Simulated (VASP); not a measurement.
# LiBr (Fm-3m) in VASP: a series of runs, part 2 of 2

VASP 6.6.1.

### Step 4. Single point, PBE

INCAR reads:

```
SYSTEM = LiBr
PREC     = Accurate       ! precision mode
ENCUT    = 750            ! plane-wave cutoff, eV
EDIFF    = 1E-6           ! SCF threshold, eV
ISMEAR   = 0              ! smearing method
SIGMA    = 0.01           ! smearing width, eV
LREAL    = .False.        ! projectors in reciprocal space
LASPH    = .True.         ! aspherical terms in the spheres
NELM     = 120            ! most SCF steps
ALGO     = Normal         ! electronic algorithm
ISIF     = 2              ! what is computed and relaxed
LWAVE    = .False.        ! write WAVECAR
LCHARG   = .False.        ! write CHGCAR
GGA      = PE             ! functional
NBANDS   = 12             ! bands
GGA_COMPAT= .False.
```

KPOINTS reads:

```
regular mesh
0
Gamma
  8 8 8
  0 0 0
```

POSCAR reads:

```
LiBr
1.0
    0.0000000000      2.7395485832      2.7395485832
    2.7395485832      0.0000000000      2.7395485832
    2.7395485832      2.7395485832      0.0000000000
Li Br
1 1
Direct
    0.0000000000      0.0000000000      0.0000000000
    0.5000000000      0.5000000000      0.5000000000
```

Potentials or basis: VASP PAW PBE potentials, release 64 (Li_sv, Br).

Run with:

```
cat potpaw_PBE.64/Li_sv/POTCAR potpaw_PBE.64/Br/POTCAR > POTCAR
mpirun -np 1 vasp_std > vasp.out
```

OUTCAR:

```text
SYSTEM = LiBr
   PREC = Accurate
   ENCUT = 750
   EDIFF = 1E-6
   ISMEAR = 0
   LREAL = .False.
   LASPH = .True.
   NELM = 120
   ISIF = 2
   GGA = PE

 ion  position               nearest neighbor table
   1  0.000  0.000  0.000-
   2  0.500  0.500  0.500-

  LATTYP: Found a face centered cubic cell.
 ALAT       =     5.4790971664

  Lattice vectors:

 A1 = (   0.0000000000,   2.7395485832,   2.7395485832)
 A2 = (   2.7395485832,   0.0000000000,   2.7395485832)
 A3 = (   2.7395485832,   2.7395485832,   0.0000000000)

Analysis of symmetry for initial positions (statically):
=====================================================================
 Subroutine PRICEL returns:
 Original cell was already a primitive cell.

 Routine SETGRP: Setting up the symmetry group for a
 face centered cubic supercell.

 Subroutine GETGRP returns: Found 48 space group operations
 (whereof 48 operations were pure point group operations)
 out of a pool of 48 trial point group operations.

The static configuration has the point symmetry O_h .

Analysis of symmetry for dynamics (positions and initial velocities):
=====================================================================
 Subroutine PRICEL returns:
 Original cell was already a primitive cell.

 Routine SETGRP: Setting up the symmetry group for a
 face centered cubic supercell.

 Subroutine GETGRP returns: Found 48 space group operations
 (whereof 48 operations were pure point group operations)
 out of a pool of 48 trial point group operations.

The dynamic configuration has the point symmetry O_h .

 Subroutine INISYM returns: Found 48 space group operations
 (whereof 48 operations are pure point group operations),
 and found     1 'primitive' translations

----------------------------------------------------------------------------------------

                                     Primitive cell

  volume of cell :      41.1213

  direct lattice vectors                    reciprocal lattice vectors
     0.000000000  2.739548583  2.739548583    -0.182511821  0.182511821  0.182511821
     2.739548583  0.000000000  2.739548583     0.182511821 -0.182511821  0.182511821
     2.739548583  2.739548583  0.000000000     0.182511821  0.182511821 -0.182511821

  length of vectors
     3.874306761  3.874306761  3.874306761     0.316119747  0.316119747  0.316119747

  position of ions in fractional coordinates (direct lattice)
     0.000000000  0.000000000  0.000000000
     0.500000000  0.500000000  0.500000000

  ion indices of the primitive-cell ions
   primitive index   ion index
                 1           1
                 2           2

----------------------------------------------------------------------------------------

 KPOINTS: regular mesh

Automatic generation of k-mesh.
 Grid dimensions read from file:
 generate k-points for:    8    8    8

 Generating k-lattice:

  Cartesian coordinates                     Fractional coordinates (reciprocal lattice)
    -0.022813978  0.022813978  0.022813978     0.125000000  0.000000000  0.000000000
     0.022813978 -0.022813978  0.022813978     0.000000000  0.125000000  0.000000000
     0.022813978  0.022813978 -0.022813978     0.000000000  0.000000000  0.125000000

  Length of vectors
     0.039514968  0.039514968  0.039514968

  Shift w.r.t. Gamma in fractional coordinates (k-lattice)
     0.000000000  0.000000000  0.000000000

 Subroutine IBZKPT returns following result:
 ===========================================

 Found     29 irreducible k-points:

 Following reciprocal coordinates:
            Coordinates               Weight
  0.000000  0.000000  0.000000      1.000000
  0.125000  0.000000  0.000000      8.000000
  0.250000  0.000000  0.000000      8.000000
  0.375000  0.000000  0.000000      8.000000
  0.500000  0.000000  0.000000      4.000000
  0.125000  0.125000  0.000000      6.000000
[... 16 lines left out ...]
  0.500000  0.250000  0.125000     48.000000
 -0.375000  0.250000  0.125000     24.000000
 [... further k-points ...]
   k-points           NKPTS =     29   k-points in BZ     NKDIM =     29   number of bands    NBANDS=     12
   number of dos      NEDOS =    301   number of ions     NIONS =      2
   total plane-waves  NPLWV =  46656
   dimension x,y,z NGX =    36 NGY =   36 NGZ =   36
   dimension x,y,z NGXF=    72 NGYF=   72 NGZF=   72
   ions per type =               1   1
   NGX,Y,Z   is equivalent  to a cutoff of  15.45, 15.45, 15.45 a.u.
   NGXF,Y,Z  is equivalent  to a cutoff of  30.90, 30.90, 30.90 a.u.
 SYSTEM =  LiBr
   PREC   = accura    normal or accurate (medium, high low for compatibility)
   ISTART =      0    job   : 0-new  1-cont  2-samecut
   ICHARG =      2    charge: 1-file 2-atom 10-const
   ISPIN  =      1    spin polarized calculation?
   LNONCOLLINEAR =      F non collinear calculations
   LSORBIT =      F    spin-orbit coupling
   LASPH  =      T    aspherical Exc in radial PAW
   ENCUT  =  750.0 eV  55.12 Ry    7.42 a.u.   8.65  8.65  8.65*2*pi/ulx,y,z
   NELM   =    120;   NELMIN=  2; NELMDL= -5     # of ELM steps
   EDIFF  = 0.1E-05   stopping-criterion for ELM
   LREAL  =      F    real-space projection
   EDIFFG = 0.1E-04   stopping-criterion for IOM
   NSW    =      0    number of steps for IOM
   IBRION =     -1    ionic relax: 0-MD 1-quasi-New 2-CG
   NFREE  =      0    steps in history (QN), initial steepest desc. (CG)
   ISIF   =      2    stress and relaxation
   ISYM   =      2    0-nonsym 1-usesym 2-fastsym
   POTIM  = 0.5000    time-step for ionic-motion
   TEBEG  =    0.0;   TEEND  =   0.0 temperature during run
   PSTRESS=    0.0 pullay stress
   NELECT =      10.0000    total number of electrons
   NUPDOWN=      -1.0000    fix difference up-down
   EMIN   =  10.00;   EMAX   =-10.00  energy-range for DOS
   EFERMI =   0.00;   METHOD = LEGACY
   ISMEAR =     0;   SIGMA  =   0.01  broadening in eV -4-tet -1-fermi 0-gaus
   EFERMI_NEDOS =   21; number of points for ismear=-14 and -15
   IALGO  =     38    algorithm
   IMIX   =      4    mixing-type and parameters
     AMIX     =   0.40;   BMIX     =  1.00
     AMIX_MAG =   1.60;   BMIX_MAG =  1.00
  volume/ion in A,a.u.               =      20.56       138.75
  Fermi-wavevector in a.u.,A,eV,Ry     =   1.021847  1.931011 14.206810  1.044171
  Thomas-Fermi vector in A             =   2.155494
   LORBIT       =      0    0 simple, 1 ext, 2 COOP (PROOUT), +10 PAW based schemes
   GGA     = PE    functional components
   LHFCALC =     F    Hartree Fock is set to
   AEXX    =    0.0000 exact exchange contribution
   IVDW    =     0    specifies the selected vdW correction
   LEPSILON=     F    determine dielectric tensor
   LRPA    =     F    only Hartree local field effects (RPA)
 non-spin polarized calculation
 Gauss-broadening in eV      SIGMA  =   0.01
  energy-cutoff  :      750.00
  volume of cell :       41.12
 maximum number of plane-waves:      1936
   NGX = 17   NGY = 17   NGZ = 17

 number of electron      10.0000001 magnetization

 Free energy of the ion-electron system (eV)
  ---------------------------------------------------
  ext. energy  EPLUGINS =         0.00000000
  ---------------------------------------------------
  free energy    TOTEN  =        -6.64056076 eV

  energy without entropy =       -6.64056076  energy(sigma->0) =       -6.64056076

 E-fermi :   0.5093     XC(G=0):  -8.4760

 val. band max:        0.3959516014   @ k =   0.0000   0.0000   0.0000
 cond. band min:       5.3907033747   @ k =   0.0000   0.0000   0.0000
 fundamental gap:      4.9947517733
 Fermi energy:         0.5092509244

 k-point     1 :       0.0000    0.0000    0.0000
  band No.  band energies     occupation
      1     -43.9829      2.00000
      2     -13.0774      2.00000
      3       0.3960      2.00000
      4       0.3960      2.00000
      5       0.3960      2.00000
      6       5.3907      0.00000
      7      10.9061      0.00000
      8      10.9061      0.00000
      9      10.9061      0.00000
     10      12.6908      0.00000
     11      12.6908      0.00000
     12      12.6908      0.00000
[... 331 lines left out ...]
 k-point    24 :      -0.3750    0.2500    0.1250
  band No.  band energies     occupation
      1     -43.9816      2.00000
      2     -12.4977      2.00000
      3      -2.2473      2.00000
      4      -0.9719      2.00000
      5      -0.2239      2.00000
      6       7.4717      0.00000
      7       8.2940      0.00000
      8       9.6357      0.00000
      9      11.1448      0.00000
     10      14.0024      0.00000
     11      14.4199      0.00000
     12      17.0367      0.00000

 [... further k-points ...]
[... 5 lines left out ...]
  --------------------------------------------------------------------------------------
  -------------------------------------------------------------------------------------
  Total        0.1059876      0.1059876      0.1059876      0.0000000     -0.0000000      0.0000000
  in kB        4.1295107      4.1295107      4.1295107      0.0000000     -0.0000000      0.0000000
  external PRESSURE =       4.1295107 kB  Pullay stress =       0.0000000 kB

 VOLUME and BASIS-vectors are now :
 -----------------------------------------------------------------------------
  energy-cutoff  :      750.00
  volume of cell :       41.12
      direct lattice vectors                 reciprocal lattice vectors
     0.000000000  2.739548583  2.739548583    -0.182511821  0.182511821  0.182511821
     2.739548583  0.000000000  2.739548583     0.182511821 -0.182511821  0.182511821
     2.739548583  2.739548583  0.000000000     0.182511821  0.182511821 -0.182511821

 POSITION                                       TOTAL-FORCE (eV/Angst)
 -----------------------------------------------------------------------------------
      0.00000      0.00000      0.00000         0.000000      0.000000     -0.000000
      2.73955      2.73955      2.73955        -0.000000     -0.000000      0.000000
 -----------------------------------------------------------------------------------
    total drift:                                0.000000      0.000000      0.000000

  FREE ENERGIE OF THE ION-ELECTRON SYSTEM (eV)
  ---------------------------------------------------
  free  energy   TOTEN  =        -6.6405607590 eV

  energy  without entropy=       -6.6405607590  energy(sigma->0) =       -6.64056076
```

It took 13 s on 1 thread of Intel Xeon Platinum 8559C (Emerald Rapids), shared host; peak memory 0.2 GiB.

What came out:

| Quantity | Value |
| --- | --- |
| Free energy | -6.6406 eV |
| Pressure | 0.4 GPa |
| Band gap on the k mesh | 4.99 eV, direct |

Levels at points of the mesh, in eV from the valence-band top:
```
           k point  band 2  band 3  band 4  band 5  band 6  band 7  band 8  band 9
(0.00, 0.00, 0.00)  -13.47    0.00    0.00    0.00    4.99   10.51   10.51   10.51
(0.50, 0.00, 0.00)  -12.99   -2.93   -0.27   -0.27    5.63    8.11    8.11   11.87
(0.50, 0.50, 0.00)  -12.79   -2.93   -1.16   -1.16    6.26    7.09   11.72   12.52
```

### Step 5. The runs side by side

| level | potentials or basis | k mesh | cutoff (eV) | gap on the mesh (eV) | pressure (GPa) |
| --- | --- | --- | --- | --- | --- |
| LDA | VASP PAW LDA potentials, release 64 (Li_sv, Br) | 4 × 4 × 4 | 750 | 4.71 | -2.4 |
| r2SCAN | VASP PAW PBE potentials, release 64 (Li_sv, Br) | 4 × 4 × 4 | 830 | 5.93 | -0.3 |
| PBE | VASP PAW PBE potentials, release 64 (Li_sv, Br) | 8 × 8 × 8 | 750 | 4.99 | 0.4 |

Alike in all rows: task single point; no spin polarisation; cell as given; smearing gaussian 0.01 eV.

Caveats: some runs use coarse meshes; the PAW data sets were made with another functional, which shifts forces and pressure a little (some runs).

Total energies depend on the potentials used, so only differences within one code and one set of settings carry meaning.
